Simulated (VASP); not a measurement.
# Si4S (P4/nmm) in VASP: single point with PBE

Aim: the single point of Si4S with PBE.

All numbers are computed with VASP 6.6.1; they aren't measurements. Logs are shortened: lines on timing, memory, paths and dates and some standing lists are left out, and cuts for length are marked.

## Step 1: The cell of the first run

The structure is tetragonal, space group P4/nmm (No. 129). Conventional cell: a = 4.387 Å, b = 4.387 Å, c = 9.630 Å, α = 90.00°, β = 90.00°, γ = 90.00°. Si (site symmetry -4m2) has 6 Si at 2.72 to 3.10 Å and 4 S at 2.97 Å within 3.6 Å. Si (site symmetry 4mm) has 4 Si at 2.47 Å within 3.3 Å. Si (site symmetry 2mm) has 2 S at 2.31 Å and 7 Si at 2.47 to 3.10 Å within 3.2 Å. S (site symmetry 4mm) has 8 Si at 2.31 to 2.97 Å within 3.1 Å.

The cell was generated, and may not be a known phase.

## Step 2: Single point, PBE

File INCAR:

```
PREC = Accurate ; ENCUT = 500
EDIFF = 1E-6 ; ISMEAR = 0
SIGMA = 0.2 ; LREAL = False
LASPH = True ; NELM = 120
ALGO = Normal ; ISIF = 2
LWAVE = False ; LCHARG = False
GGA = PE ; NBANDS = 33
GGA_COMPAT = False
```

File KPOINTS:

```
Automatic mesh
0
Gamma
  4 4 2
```

File POSCAR:

```
Si4S
1.0
    4.3874603722      0.0000000000      0.0000000000
    0.0000000000      4.3874603722      0.0000000000
    0.0000000000      0.0000000000      9.6299033269
Si S
8 2
Direct
    0.0000000000      0.0000000000      0.0000000000
    0.5000000000      0.5000000000      0.0000000000
    0.5000000000      0.0000000000      0.6001130856
    0.0000000000      0.5000000000      0.3998869144
    0.5000000000      0.5000000000      0.2825681987
    0.0000000000      0.0000000000      0.2825681987
    0.0000000000      0.0000000000      0.7174318013
    0.5000000000      0.5000000000      0.7174318013
    0.0000000000      0.5000000000      0.7921277458
    0.5000000000      0.0000000000      0.2078722542
```

Potentials or basis: VASP PAW PBE potentials, release 64 (Si, S).

On the command line:

```
cat potpaw_PBE.64/Si/POTCAR potpaw_PBE.64/S/POTCAR > POTCAR
mpirun -np 1 vasp_std > vasp.out
```

OUTCAR:

```text
PREC = Accurate
   ENCUT = 500
   EDIFF = 1E-6
   ISMEAR = 0
   LREAL = False
   LASPH = True
   NELM = 120
   ISIF = 2
   GGA = PE

 ion  position               nearest neighbor table
   1  0.000  0.000  0.000-   6 2.72   7 2.72   9 2.97  10 2.97   9 2.97  10 2.97   2 3.10   2 3.10
                             2 3.10   2 3.10
   2  0.500  0.500  0.000-   5 2.72   8 2.72   9 2.97  10 2.97  10 2.97   9 2.97   1 3.10   1 3.10
                             1 3.10   1 3.10
   3  0.500  0.000  0.600-   7 2.47   8 2.47   8 2.47   7 2.47
   4  0.000  0.500  0.400-   5 2.47   6 2.47   6 2.47   5 2.47
   5  0.500  0.500  0.283-  10 2.31  10 2.31   4 2.47   4 2.47   2 2.72   6 3.10   6 3.10   6 3.10
                             6 3.10
   6  0.000  0.000  0.283-  10 2.31  10 2.31   4 2.47   4 2.47   1 2.72   5 3.10   5 3.10   5 3.10
                             5 3.10
   7  0.000  0.000  0.717-   9 2.31   9 2.31   3 2.47   3 2.47   1 2.72   8 3.10   8 3.10   8 3.10
                             8 3.10
   8  0.500  0.500  0.717-   9 2.31   9 2.31   3 2.47   3 2.47   2 2.72   7 3.10   7 3.10   7 3.10
                             7 3.10
   9  0.000  0.500  0.792-   7 2.31   8 2.31   7 2.31   8 2.31   1 2.97   1 2.97   2 2.97   2 2.97

  10  0.500  0.000  0.208-   5 2.31   6 2.31   5 2.31   6 2.31   2 2.97   1 2.97   1 2.97   2 2.97

  LATTYP: Found a simple tetragonal cell.
 ALAT       =     4.3874603722
 C/A-ratio  =     2.1948695851

  Lattice vectors:

 A1 = (   4.3874603722,   0.0000000000,   0.0000000000)
 A2 = (   0.0000000000,   4.3874603722,   0.0000000000)
 A3 = (   0.0000000000,   0.0000000000,   9.6299033269)

Analysis of symmetry for initial positions (statically):
=====================================================================
 Subroutine PRICEL returns:
 Original cell was already a primitive cell.

 Routine SETGRP: Setting up the symmetry group for a
 simple tetragonal supercell.

 Subroutine GETGRP returns: Found 16 space group operations
 (whereof  8 operations were pure point group operations)
 out of a pool of 16 trial point group operations.

The static configuration has the point symmetry D_2d.
 The point group associated with its full space group is D_4h.

Analysis of symmetry for dynamics (positions and initial velocities):
=====================================================================
 Subroutine PRICEL returns:
 Original cell was already a primitive cell.

 Routine SETGRP: Setting up the symmetry group for a
 simple tetragonal supercell.

 Subroutine GETGRP returns: Found 16 space group operations
 (whereof  8 operations were pure point group operations)
 out of a pool of 16 trial point group operations.

The dynamic configuration has the point symmetry D_2d.
 The point group associated with its full space group is D_4h.

 Subroutine INISYM returns: Found 16 space group operations
 (whereof  8 operations are pure point group operations),
 and found     1 'primitive' translations

----------------------------------------------------------------------------------------

                                     Primitive cell

  volume of cell :     185.3738

  direct lattice vectors                    reciprocal lattice vectors
     4.387460372  0.000000000  0.000000000     0.227922287  0.000000000  0.000000000
     0.000000000  4.387460372  0.000000000     0.000000000  0.227922287  0.000000000
     0.000000000  0.000000000  9.629903327     0.000000000  0.000000000  0.103843202

  length of vectors
     4.387460372  4.387460372  9.629903327     0.227922287  0.227922287  0.103843202

  position of ions in fractional coordinates (direct lattice)
     0.000000000  0.000000000  0.000000000
     0.500000000  0.500000000  0.000000000
     0.500000000  0.000000000  0.600113086
     0.000000000  0.500000000  0.399886914
     0.500000000  0.500000000  0.282568199
     0.000000000  0.000000000  0.282568199
     0.000000000  0.000000000  0.717431801
     0.500000000  0.500000000  0.717431801
     0.000000000  0.500000000  0.792127746
     0.500000000  0.000000000  0.207872254

  ion indices of the primitive-cell ions
   primitive index   ion index
                 1           1
                 2           2
                 3           3
                 4           4
                 5           5
                 6           6
                 7           7
                 8           8
                 9           9
                10          10

----------------------------------------------------------------------------------------

 KPOINTS: Automatic mesh

Automatic generation of k-mesh.
 Grid dimensions read from file:
 generate k-points for:    4    4    2

 Generating k-lattice:

  Cartesian coordinates                     Fractional coordinates (reciprocal lattice)
     0.056980572  0.000000000  0.000000000     0.250000000  0.000000000  0.000000000
     0.000000000  0.056980572  0.000000000     0.000000000  0.250000000  0.000000000
     0.000000000  0.000000000  0.051921601     0.000000000  0.000000000  0.500000000

  Length of vectors
     0.056980572  0.056980572  0.051921601

  Shift w.r.t. Gamma in fractional coordinates (k-lattice)
     0.000000000  0.000000000  0.000000000

 Subroutine IBZKPT returns following result:
 ===========================================

 Found     12 irreducible k-points:

 Following reciprocal coordinates:
            Coordinates               Weight
  0.000000  0.000000  0.000000      1.000000
  0.250000  0.000000  0.000000      4.000000
  0.500000  0.000000  0.000000      2.000000
  0.250000  0.250000  0.000000      4.000000
  0.500000  0.250000  0.000000      4.000000
  0.500000  0.500000  0.000000      1.000000
  0.000000  0.000000  0.500000      1.000000
  0.250000  0.000000  0.500000      4.000000
  0.500000  0.000000  0.500000      2.000000
  0.250000  0.250000  0.500000      4.000000
  0.500000  0.250000  0.500000      4.000000
  0.500000  0.500000  0.500000      1.000000
   k-points           NKPTS =     12   k-points in BZ     NKDIM =     12   number of bands    NBANDS=     33
   number of dos      NEDOS =    301   number of ions     NIONS =     10
   total plane-waves  NPLWV =  71680
   dimension x,y,z NGX =    32 NGY =   32 NGZ =   70
   dimension x,y,z NGXF=    64 NGYF=   64 NGZF=  140
   ions per type =               8   2
   NGX,Y,Z   is equivalent  to a cutoff of  12.13, 12.13, 12.08 a.u.
   NGXF,Y,Z  is equivalent  to a cutoff of  24.25, 24.25, 24.17 a.u.
 SYSTEM =  unknown system
   PREC   = accura    normal or accurate (medium, high low for compatibility)
   ISTART =      0    job   : 0-new  1-cont  2-samecut
   ICHARG =      2    charge: 1-file 2-atom 10-const
   ISPIN  =      1    spin polarized calculation?
   LNONCOLLINEAR =      F non collinear calculations
   LSORBIT =      F    spin-orbit coupling
   LASPH  =      T    aspherical Exc in radial PAW
   ENCUT  =  500.0 eV  36.75 Ry    6.06 a.u.   8.00  8.00 17.56*2*pi/ulx,y,z
   NELM   =    120;   NELMIN=  2; NELMDL= -5     # of ELM steps
   EDIFF  = 0.1E-05   stopping-criterion for ELM
   LREAL  =      F    real-space projection
   EDIFFG = 0.1E-04   stopping-criterion for IOM
   NSW    =      0    number of steps for IOM
   IBRION =     -1    ionic relax: 0-MD 1-quasi-New 2-CG
   NFREE  =      0    steps in history (QN), initial steepest desc. (CG)
   ISIF   =      2    stress and relaxation
   ISYM   =      2    0-nonsym 1-usesym 2-fastsym
   POTIM  = 0.5000    time-step for ionic-motion
   TEBEG  =    0.0;   TEEND  =   0.0 temperature during run
   PSTRESS=    0.0 pullay stress
   NELECT =      44.0000    total number of electrons
   NUPDOWN=      -1.0000    fix difference up-down
   EMIN   =  10.00;   EMAX   =-10.00  energy-range for DOS
   EFERMI =   0.00;   METHOD = LEGACY
   ISMEAR =     0;   SIGMA  =   0.20  broadening in eV -4-tet -1-fermi 0-gaus
   EFERMI_NEDOS =   21; number of points for ismear=-14 and -15
   IALGO  =     38    algorithm
   IMIX   =      4    mixing-type and parameters
     AMIX     =   0.40;   BMIX     =  1.00
     AMIX_MAG =   1.60;   BMIX_MAG =  1.00
  volume/ion in A,a.u.               =      18.54       125.10
  Fermi-wavevector in a.u.,A,eV,Ry     =   1.013623  1.915469 13.979044  1.027431
  Thomas-Fermi vector in A             =   2.146802
   LORBIT       =      0    0 simple, 1 ext, 2 COOP (PROOUT), +10 PAW based schemes
   GGA     = PE    functional components
   LHFCALC =     F    Hartree Fock is set to
   AEXX    =    0.0000 exact exchange contribution
   IVDW    =     0    specifies the selected vdW correction
   LEPSILON=     F    determine dielectric tensor
   LRPA    =     F    only Hartree local field effects (RPA)
 non-spin polarized calculation
 Gauss-broadening in eV      SIGMA  =   0.20
  energy-cutoff  :      500.00
  volume of cell :      185.37
 maximum number of plane-waves:      4760
 NGX is ok and might be reduce to    32

 number of electron      43.9999992 magnetization

 Free energy of the ion-electron system (eV)
  ---------------------------------------------------
  ext. energy  EPLUGINS =         0.00000000
  ---------------------------------------------------
  free energy    TOTEN  =       -46.06920475 eV

  energy without entropy =      -45.94137066  energy(sigma->0) =      -46.00528771

 E-fermi :   6.6829     XC(G=0):  -9.9982

 val. band max:        6.6505272298   @ k =   0.2500   0.2500   0.0000
 cond. band min:       6.7537693108   @ k =   0.2500   0.2500   0.0000
 fundamental gap:      0.1032420809
 Fermi energy:         6.6828725023

 k-point     1 :       0.0000    0.0000    0.0000
  band No.  band energies     occupation
      1      -9.0046      2.00000
      2      -8.8434      2.00000
      3      -3.5089      2.00000
      4      -2.4170      2.00000
      5      -1.8628      2.00000
      6      -0.3094      2.00000
[... 25 lines left out ...]
     32      10.3608      0.00000
     33      10.3932      0.00000

 k-point     2 :       0.2500    0.0000    0.0000
  band No.  band energies     occupation
      1      -8.7810      2.00000
      2      -8.6531      2.00000
      3      -3.5808      2.00000
      4      -3.3145      2.00000
      5      -2.3544      2.00000
      6      -1.0321      2.00000
[... 25 lines left out ...]
     32      10.2766      0.00000
     33      10.8373      0.00000

 k-point     3 :       0.5000    0.0000    0.0000
  band No.  band energies     occupation
      1      -8.4663      2.00000
      2      -8.4663      2.00000
      3      -4.1972      2.00000
      4      -4.1972      2.00000
      5      -1.3796      2.00000
      6      -1.3796      2.00000
[... 25 lines left out ...]
     32      10.2808      0.00000
     33      10.5058      0.00000

 k-point     4 :       0.2500    0.2500    0.0000
  band No.  band energies     occupation
      1      -8.5686      2.00000
      2      -8.4678      2.00000
      3      -3.4731      2.00000
      4      -3.1457      2.00000
      5      -2.5751      2.00000
      6      -2.1389      2.00000
[... 25 lines left out ...]
     32      10.9024      0.00000
     33      11.3685      0.00000

 k-point     5 :       0.5000    0.2500    0.0000
  band No.  band energies     occupation
      1      -8.2797      2.00000
      2      -8.2797      2.00000
      3      -3.8491      2.00000
      4      -3.8491      2.00000
      5      -2.2169      2.00000
      6      -2.2169      2.00000
[... 172 lines left out ...]
 k-point    10 :       0.2500    0.2500    0.5000
  band No.  band energies     occupation
      1      -8.5482      2.00000
      2      -8.4893      2.00000
      3      -3.4961      2.00000
      4      -3.1659      2.00000
      5      -2.4914      2.00000
      6      -2.2581      2.00000
[... 25 lines left out ...]
     32      11.0425      0.00000
     33      11.0577      0.00000

 k-point    11 :       0.5000    0.2500    0.5000
  band No.  band energies     occupation
      1      -8.2794      2.00000
      2      -8.2794      2.00000
      3      -3.8548      2.00000
      4      -3.8548      2.00000
      5      -2.2812      2.00000
      6      -2.2812      2.00000
[... 25 lines left out ...]
     32      10.5334      0.00000
     33      10.8457      0.00000

 k-point    12 :       0.5000    0.5000    0.5000
  band No.  band energies     occupation
      1      -8.0591      2.00000
      2      -8.0591      2.00000
      3      -3.3528      2.00000
      4      -3.3528      2.00000
      5      -3.1181      2.00000
      6      -3.1181      2.00000
[... 25 lines left out ...]
     32      10.5536      0.00000
     33      11.4971      0.00000

------------------------ aborting loop because EDIFF is reached ----------------------------------------

  FORCE on cell =-STRESS in cart. coord.  units (eV):
  Direction    XX          YY          ZZ          XY          YZ          ZX
  --------------------------------------------------------------------------------------
  -------------------------------------------------------------------------------------
  Total       -0.2980446     -0.2980446      0.0180451      0.0000000      0.0000000      0.0000000
  in kB       -2.5759864     -2.5759864      0.1559627      0.0000000      0.0000000      0.0000000
  external PRESSURE =      -1.6653367 kB  Pullay stress =       0.0000000 kB

 VOLUME and BASIS-vectors are now :
 -----------------------------------------------------------------------------
  energy-cutoff  :      500.00
  volume of cell :      185.37
      direct lattice vectors                 reciprocal lattice vectors
     4.387460372  0.000000000  0.000000000     0.227922287  0.000000000  0.000000000
     0.000000000  4.387460372  0.000000000     0.000000000  0.227922287  0.000000000
     0.000000000  0.000000000  9.629903327     0.000000000  0.000000000  0.103843202

 POSITION                                       TOTAL-FORCE (eV/Angst)
 -----------------------------------------------------------------------------------
      0.00000      0.00000      0.00000         0.000000     -0.000000      0.000000
      2.19373      2.19373      0.00000         0.000000      0.000000      0.000000
      2.19373      0.00000      5.77903         0.000000      0.000000      0.019519
      0.00000      2.19373      3.85087        -0.000000     -0.000000     -0.019519
      2.19373      2.19373      2.72110         0.000000     -0.000000      0.015291
      0.00000      0.00000      2.72110         0.000000      0.000000      0.015291
      0.00000      0.00000      6.90880         0.000000      0.000000     -0.015291
      2.19373      2.19373      6.90880         0.000000     -0.000000     -0.015291
      0.00000      2.19373      7.62811         0.000000      0.000000      0.011231
      2.19373      0.00000      2.00179        -0.000000      0.000000     -0.011231
 -----------------------------------------------------------------------------------
    total drift:                                0.000000     -0.000000     -0.000000

  FREE ENERGIE OF THE ION-ELECTRON SYSTEM (eV)
  ---------------------------------------------------
  free  energy   TOTEN  =       -46.0692047496 eV

  energy  without entropy=      -45.9413706630  energy(sigma->0) =      -46.00528771
```

Run time: 71 s. Hardware: 1 thread of Intel Xeon 8481C, shared host; peak memory 0.26 GiB.

Results:

```yaml
Free_energy: -46.0692 eV
Pressure: -0.2 GPa
Largest_force: 0.020 eV/Å
Band_gap_on_the_k_mesh: zero (bands 22 and 23 overlap by 1.34 eV)
```

Forces in eV/Å, atoms in the order of the input:
```
Si   0.000  0.000  0.000
Si   0.000  0.000  0.000
Si   0.000  0.000  0.020
Si   0.000  0.000 -0.020
Si   0.000  0.000  0.015
Si   0.000  0.000  0.015
Si   0.000  0.000 -0.015
Si   0.000  0.000 -0.015
S    0.000  0.000  0.011
S    0.000  0.000 -0.011
```

The gap in the log of VASP goes by the Fermi energy; the results here count the filled bands.